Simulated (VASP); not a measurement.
Write the native input for VASP 6.6.1 that does the following.

* Task: single point
* Functional: PBE
* Potentials or basis: VASP PAW PBE potentials, release 64 (I)
* Cutoff: 520 eV
* k mesh: 18 × 18 × 18
* Occupations: fermi-dirac, width 0.08 eV
* Spin: no spin polarisation
* Dipole correction: no
* Further INCAR settings: ALGO = Normal; EDIFF = 1e-07; NBANDS = 10

The structure of I lies in POSCAR:

```
I
1.0
   -1.6174560000      1.6174560000      4.2648080000
    1.6174560000     -1.6174560000      4.2648080000
    1.6174560000      1.6174560000     -4.2648080000
I
1
Direct
    0.0000000000      0.0000000000      0.0000000000
```

The input as run:

INCAR

```
SYSTEM = I
ALGO = Normal
EDIFF = 1E-7
ENCUT = 520
GGA = PE
ISIF = 2
ISMEAR = -1
LASPH = .True.
LCHARG = .False.
LREAL = .False.
LWAVE = .False.
NBANDS = 10
NELM = 60
PREC = Accurate
SIGMA = 0.08
```

KPOINTS

```
k-points
0
Gamma
  18 18 18
  0 0 0
```

Potentials or basis: VASP PAW PBE potentials, release 64 (I).

Run with:

```sh
$ cat potpaw_PBE.64/I/POTCAR > POTCAR
$ mpirun -np 1 vasp_std > vasp.out
```

It gave:

```yaml
Pressure: 0.1 GPa
Band_gap_on_the_k_mesh: zero (an odd number of electrons rules out a gap without spin polarisation)
```

Caveat: spin-orbit coupling is left out, which moves the levels of the heavy elements; an odd number of electrons without spin polarisation forces a metal; a magnetic or distorted state may lie lower.

Wall time 110 s on 1 thread of AMD EPYC 9R45 96-Core Processor (Zen 5), on a shared host, peak memory 0.32 GiB.
